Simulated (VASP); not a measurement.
# Bi2Se3 in VASP: single point with PBE+D3(BJ)

Aim: the single point of Bi2Se3 with PBE+D3(BJ).

Program: VASP 6.6.1. These are calculated values, not measurements. Logs are shortened: lines on timing, memory, paths and dates and some standing lists are left out, and cuts for length are marked.

**1. The cell of the first run**

The cell holds a slab with vacuum, 5 atoms: a = 4.143 Å, b = 4.143 Å, c = 21.966 Å, α = 90.00°, β = 90.00°, γ = 120.00°.

**2. Single point, PBE+D3(BJ)**

Contents of INCAR:

```
PREC = Accurate
ENCUT = 400
EDIFF = 1E-6
ISMEAR = 0
SIGMA = 0.01
LREAL = F
LASPH = T
NELM = 120
ALGO = Normal
ISIF = 2
LWAVE = F
LCHARG = F
GGA = PE
IVDW = 12
NBANDS = 32
GGA_COMPAT = F
NELMDL = -8
```

Contents of KPOINTS:

```
Automatic mesh
0
Gamma
  9 9 1
```

Contents of POSCAR:

```
Bi2Se3
1.0
    4.1430000000      0.0000000000      0.0000000000
   -2.0715000000      3.5879432479      0.0000000000
    0.0000000000      0.0000000000     21.9661842667
Se Bi
3 2
Direct
    0.0000000000      0.0000000000      0.3406161945
    0.6666666667      0.3333333333      0.5000000000
    0.3333333333      0.6666666667      0.6593838055
    0.3333333333      0.6666666667      0.4121188630
    0.0000000000      0.0000000000      0.5878811370
```

Potentials or basis: VASP PAW PBE potentials, release 64 (Se, Bi_d).

Run with:

```
$ cat potpaw_PBE.64/Se/POTCAR potpaw_PBE.64/Bi_d/POTCAR > POTCAR
$ mpirun -np 1 vasp_std > vasp.out
```

OUTCAR:

```text
PREC = Accurate
   ENCUT = 400
   EDIFF = 1E-6
   ISMEAR = 0
   LREAL = F
   LASPH = T
   NELM = 120
   ISIF = 2
   GGA = PE
   IVDW = 12
   NELMDL = -8
 IVDW          = 12

 ion  position               nearest neighbor table
   1  0.000  0.000  0.341-   4 2.86   4 2.86   4 2.86
   2  0.667  0.333  0.500-   4 3.07   5 3.07   4 3.07   5 3.07   5 3.07   4 3.07
   3  0.333  0.667  0.659-   5 2.86   5 2.86   5 2.86
   4  0.333  0.667  0.412-   1 2.86   1 2.86   1 2.86   2 3.07   2 3.07   2 3.07
   5  0.000  0.000  0.588-   3 2.86   3 2.86   3 2.86   2 3.07   2 3.07   2 3.07

  LATTYP: Found a hexagonal cell.
 ALAT       =     4.1430000000
 C/A-ratio  =     5.3019995816

  Lattice vectors:

 A1 = (   4.1430000000,   0.0000000000,   0.0000000000)
 A2 = (  -2.0715000000,   3.5879432479,   0.0000000000)
 A3 = (   0.0000000000,   0.0000000000,  21.9661842667)

Analysis of symmetry for initial positions (statically):
=====================================================================
 Subroutine PRICEL returns:
 Original cell was already a primitive cell.

 Routine SETGRP: Setting up the symmetry group for a
 hexagonal supercell.

 Subroutine GETGRP returns: Found 12 space group operations
 (whereof  6 operations were pure point group operations)
 out of a pool of 24 trial point group operations.

The static configuration has the point symmetry C_3v.
 The point group associated with its full space group is D_3d.

Analysis of symmetry for dynamics (positions and initial velocities):
=====================================================================
 Subroutine PRICEL returns:
 Original cell was already a primitive cell.

 Routine SETGRP: Setting up the symmetry group for a
 hexagonal supercell.

 Subroutine GETGRP returns: Found 12 space group operations
 (whereof  6 operations were pure point group operations)
 out of a pool of 24 trial point group operations.

The dynamic configuration has the point symmetry C_3v.
 The point group associated with its full space group is D_3d.

 Subroutine INISYM returns: Found 12 space group operations
 (whereof  6 operations are pure point group operations),
 and found     1 'primitive' translations

----------------------------------------------------------------------------------------

                                     Primitive cell

  volume of cell :     326.5240

  direct lattice vectors                    reciprocal lattice vectors
     4.143000000  0.000000000  0.000000000     0.241370987  0.139355604  0.000000000
    -2.071500000  3.587943248  0.000000000     0.000000000  0.278711209  0.000000000
     0.000000000  0.000000000 21.966184267     0.000000000  0.000000000  0.045524520

  length of vectors
     4.143000000  4.143000000 21.966184267     0.278711209  0.278711209  0.045524520

  position of ions in fractional coordinates (direct lattice)
     0.000000000  0.000000000  0.340616195
     0.666666667  0.333333333  0.500000000
     0.333333333  0.666666667  0.659383805
     0.333333333  0.666666667  0.412118863
     0.000000000  0.000000000  0.587881137

  ion indices of the primitive-cell ions
   primitive index   ion index
                 1           1
                 2           2
                 3           3
                 4           4
                 5           5

----------------------------------------------------------------------------------------

 KPOINTS: Automatic mesh

Automatic generation of k-mesh.
 Grid dimensions read from file:
 generate k-points for:    9    9    1

 Generating k-lattice:

  Cartesian coordinates                     Fractional coordinates (reciprocal lattice)
     0.026818999  0.015483956  0.000000000     0.111111111  0.000000000  0.000000000
     0.000000000  0.030967912  0.000000000     0.000000000  0.111111111  0.000000000
     0.000000000  0.000000000  0.045524520     0.000000000  0.000000000  1.000000000

  Length of vectors
     0.030967912  0.030967912  0.045524520

  Shift w.r.t. Gamma in fractional coordinates (k-lattice)
     0.000000000  0.000000000  0.000000000

 Subroutine IBZKPT returns following result:
 ===========================================

 Found     12 irreducible k-points:

 Following reciprocal coordinates:
            Coordinates               Weight
  0.000000  0.000000  0.000000      1.000000
  0.111111  0.000000  0.000000      6.000000
  0.222222  0.000000  0.000000      6.000000
  0.333333  0.000000  0.000000      6.000000
  0.444444  0.000000  0.000000      6.000000
  0.111111  0.111111  0.000000      6.000000
  0.222222  0.111111  0.000000     12.000000
  0.333333  0.111111  0.000000     12.000000
  0.444444  0.111111  0.000000      6.000000
  0.222222  0.222222  0.000000      6.000000
  0.333333  0.222222  0.000000     12.000000
  0.333333  0.333333  0.000000      2.000000
   k-points           NKPTS =     12   k-points in BZ     NKDIM =     12   number of bands    NBANDS=     32
   number of dos      NEDOS =    301   number of ions     NIONS =      5
   total plane-waves  NPLWV = 112896
   dimension x,y,z NGX =    28 NGY =   28 NGZ =  144
   dimension x,y,z NGXF=    56 NGYF=   56 NGZF=  288
   ions per type =               3   2
   NGX,Y,Z   is equivalent  to a cutoff of  11.24, 11.24, 10.90 a.u.
   NGXF,Y,Z  is equivalent  to a cutoff of  22.47, 22.47, 21.80 a.u.
 SYSTEM =  unknown system
   PREC   = accura    normal or accurate (medium, high low for compatibility)
   ISTART =      0    job   : 0-new  1-cont  2-samecut
   ICHARG =      2    charge: 1-file 2-atom 10-const
   ISPIN  =      1    spin polarized calculation?
   LNONCOLLINEAR =      F non collinear calculations
   LSORBIT =      F    spin-orbit coupling
   LASPH  =      T    aspherical Exc in radial PAW
   ENCUT  =  400.0 eV  29.40 Ry    5.42 a.u.   6.76  6.76 35.82*2*pi/ulx,y,z
   NELM   =    120;   NELMIN=  2; NELMDL= -8     # of ELM steps
   EDIFF  = 0.1E-05   stopping-criterion for ELM
   LREAL  =      F    real-space projection
   EDIFFG = 0.1E-04   stopping-criterion for IOM
   NSW    =      0    number of steps for IOM
   IBRION =     -1    ionic relax: 0-MD 1-quasi-New 2-CG
   NFREE  =      0    steps in history (QN), initial steepest desc. (CG)
   ISIF   =      2    stress and relaxation
   ISYM   =      2    0-nonsym 1-usesym 2-fastsym
   POTIM  = 0.5000    time-step for ionic-motion
   TEBEG  =    0.0;   TEEND  =   0.0 temperature during run
   PSTRESS=    0.0 pullay stress
   NELECT =      48.0000    total number of electrons
   NUPDOWN=      -1.0000    fix difference up-down
   EMIN   =  10.00;   EMAX   =-10.00  energy-range for DOS
   EFERMI =   0.00;   METHOD = LEGACY
   ISMEAR =     0;   SIGMA  =   0.01  broadening in eV -4-tet -1-fermi 0-gaus
   EFERMI_NEDOS =   21; number of points for ismear=-14 and -15
   IALGO  =     38    algorithm
   IMIX   =      4    mixing-type and parameters
     AMIX     =   0.40;   BMIX     =  1.00
     AMIX_MAG =   1.60;   BMIX_MAG =  1.00
  volume/ion in A,a.u.               =      65.30       440.70
  Fermi-wavevector in a.u.,A,eV,Ry     =   0.864006  1.632735 10.156841  0.746507
  Thomas-Fermi vector in A             =   1.982040
   LORBIT       =      0    0 simple, 1 ext, 2 COOP (PROOUT), +10 PAW based schemes
   GGA     = PE    functional components
   LHFCALC =     F    Hartree Fock is set to
   AEXX    =    0.0000 exact exchange contribution
   IVDW    =    12    specifies the selected vdW correction
   LEPSILON=     F    determine dielectric tensor
   LRPA    =     F    only Hartree local field effects (RPA)
 non-spin polarized calculation
 Gauss-broadening in eV      SIGMA  =   0.01
  energy-cutoff  :      400.00
  volume of cell :      326.52
 maximum number of plane-waves:      5951
 NGX is ok and might be reduce to    28
   NGX = 13   NGY = 13   NGZ = 71

 number of electron      47.9999989 magnetization

 Free energy of the ion-electron system (eV)
  ---------------------------------------------------
  ext. energy  EPLUGINS =         0.00000000
  ---------------------------------------------------
  free energy    TOTEN  =       -20.20463373 eV

  energy without entropy =      -20.20463373  energy(sigma->0) =      -20.20463373

 E-fermi :  -1.4223     XC(G=0):  -4.6368

 val. band max:       -1.4803970669   @ k =   0.2222   0.0000   0.0000
 cond. band min:      -0.5793515857   @ k =   0.0000   0.0000   0.0000
 fundamental gap:      0.9010454812
 Fermi energy:        -1.4223014194

 k-point     1 :       0.0000    0.0000    0.0000
  band No.  band energies     occupation
      1     -24.0356      2.00000
      2     -24.0356      2.00000
      3     -24.0339      2.00000
      4     -24.0339      2.00000
      5     -24.0265      2.00000
      6     -24.0241      2.00000
[... 24 lines left out ...]
     31       3.9697      0.00000
     32       4.0924      0.00000

 k-point     2 :       0.1111    0.0000    0.0000
  band No.  band energies     occupation
      1     -24.0370      2.00000
      2     -24.0351      2.00000
      3     -24.0325      2.00000
      4     -24.0309      2.00000
      5     -24.0248      2.00000
      6     -24.0224      2.00000
[... 24 lines left out ...]
     31       4.1512      0.00000
     32       4.2014      0.00000

 k-point     3 :       0.2222    0.0000    0.0000
  band No.  band energies     occupation
      1     -24.0418      2.00000
      2     -24.0390      2.00000
      3     -24.0254      2.00000
      4     -24.0237      2.00000
      5     -24.0233      2.00000
      6     -24.0195      2.00000
[... 24 lines left out ...]
     31       3.9806      0.00000
     32       4.5354      0.00000

 k-point     4 :       0.3333    0.0000    0.0000
  band No.  band energies     occupation
      1     -24.0482      2.00000
      2     -24.0443      2.00000
      3     -24.0273      2.00000
      4     -24.0227      2.00000
      5     -24.0216      2.00000
      6     -24.0184      2.00000
[... 24 lines left out ...]
     31       3.4623      0.00000
     32       5.0774      0.00000

 k-point     5 :       0.4444    0.0000    0.0000
  band No.  band energies     occupation
      1     -24.0529      2.00000
      2     -24.0481      2.00000
      3     -24.0298      2.00000
      4     -24.0250      2.00000
      5     -24.0219      2.00000
      6     -24.0172      2.00000
[... 24 lines left out ...]
     31       3.6498      0.00000
     32       5.3278      0.00000

 k-point     6 :       0.1111    0.1111    0.0000
  band No.  band energies     occupation
      1     -24.0390      2.00000
      2     -24.0367      2.00000
      3     -24.0287      2.00000
      4     -24.0280      2.00000
      5     -24.0215      2.00000
      6     -24.0203      2.00000
[... 24 lines left out ...]
     31       4.3865      0.00000
     32       4.4009      0.00000

 k-point     7 :       0.2222    0.1111    0.0000
  band No.  band energies     occupation
      1     -24.0434      2.00000
      2     -24.0403      2.00000
      3     -24.0247      2.00000
      4     -24.0245      2.00000
      5     -24.0225      2.00000
      6     -24.0212      2.00000
[... 24 lines left out ...]
     31       4.0005      0.00000
     32       4.8573      0.00000

 k-point     8 :       0.3333    0.1111    0.0000
  band No.  band energies     occupation
      1     -24.0485      2.00000
      2     -24.0443      2.00000
      3     -24.0275      2.00000
      4     -24.0242      2.00000
      5     -24.0226      2.00000
      6     -24.0191      2.00000
[... 24 lines left out ...]
     31       3.6214      0.00000
     32       5.3628      0.00000

 k-point     9 :       0.4444    0.1111    0.0000
  band No.  band energies     occupation
      1     -24.0506      2.00000
      2     -24.0461      2.00000
      3     -24.0286      2.00000
      4     -24.0242      2.00000
      5     -24.0238      2.00000
      6     -24.0187      2.00000
[... 24 lines left out ...]
     31       3.6756      0.00000
     32       5.5074      0.00000

 k-point    10 :       0.2222    0.2222    0.0000
  band No.  band energies     occupation
      1     -24.0435      2.00000
      2     -24.0405      2.00000
      3     -24.0263      2.00000
      4     -24.0229      2.00000
      5     -24.0227      2.00000
      6     -24.0226      2.00000
[... 24 lines left out ...]
     31       4.6973      0.00000
     32       4.7286      0.00000

 k-point    11 :       0.3333    0.2222    0.0000
  band No.  band energies     occupation
      1     -24.0437      2.00000
      2     -24.0407      2.00000
      3     -24.0289      2.00000
      4     -24.0235      2.00000
      5     -24.0225      2.00000
      6     -24.0206      2.00000
[... 24 lines left out ...]
     31       4.4764      0.00000
     32       5.7848      0.00000

 k-point    12 :       0.3333    0.3333    0.0000
  band No.  band energies     occupation
      1     -24.0381      2.00000
      2     -24.0381      2.00000
      3     -24.0343      2.00000
      4     -24.0246      2.00000
      5     -24.0171      2.00000
      6     -24.0171      2.00000
[... 24 lines left out ...]
     31       5.8192      0.00000
     32       5.8192      0.00000

------------------------ aborting loop because EDIFF is reached ----------------------------------------

 Edisp (eV)   -1.58636

 E8    (eV) :    -0.7468

  FORCE on cell =-STRESS in cart. coord.  units (eV):
  Direction    XX          YY          ZZ          XY          YZ          ZX
  --------------------------------------------------------------------------------------
  -------------------------------------------------------------------------------------
  Total      -0.38069    -0.38069    -0.03517     0.00000     0.00000    -0.00000
  in kB      -1.86798    -1.86798    -0.17258     0.00000     0.00000    -0.00000
  external pressure =       -1.30 kB  Pullay stress =        0.00 kB

 VOLUME and BASIS-vectors are now :
 -----------------------------------------------------------------------------
  energy-cutoff  :      400.00
  volume of cell :      326.52
      direct lattice vectors                 reciprocal lattice vectors
     4.143000000  0.000000000  0.000000000     0.241370987  0.139355604  0.000000000
    -2.071500000  3.587943248  0.000000000     0.000000000  0.278711209  0.000000000
     0.000000000  0.000000000 21.966184267     0.000000000  0.000000000  0.045524520

 POSITION                                       TOTAL-FORCE (eV/Angst)
 -----------------------------------------------------------------------------------
      0.00000      0.00000      7.48204        -0.000000      0.000000     -0.011358
      2.07150      1.19598     10.98309         0.000000     -0.000000      0.000000
     -0.00000      2.39196     14.48415         0.000000     -0.000000      0.011358
     -0.00000      2.39196      9.05268        -0.000000      0.000000      0.009209
      0.00000      0.00000     12.91351         0.000000     -0.000000     -0.009209
 -----------------------------------------------------------------------------------
    total drift:                               -0.000000      0.000000     -0.000032

  FREE ENERGIE OF THE ION-ELECTRON SYSTEM (eV)
  ---------------------------------------------------
  free  energy   TOTEN  =       -21.7909899187 eV

  energy  without entropy=      -21.7909899187  energy(sigma->0) =      -21.79098992
```

Wall time 2.8 min (1 thread of Intel Xeon 8481C, shared host); peak memory 0.36 GiB.

Results:

```
Free energy                : -21.7910 eV
Largest force              : 0.011 eV/Å
Band gap on the k mesh     : 0.90 eV (least direct gap 1.28 eV)
Dispersion energy per atom : -0.317 eV
```

Forces in eV/Å, atoms in the order of the input:
```
Se   0.000  0.000 -0.011
Se   0.000  0.000  0.000
Se   0.000  0.000  0.011
Bi   0.000  0.000  0.009
Bi   0.000  0.000 -0.009
```

Caveat: there is no dipole correction, which matters where the two faces differ; spin-orbit coupling is left out, which moves the levels of the heavy elements.
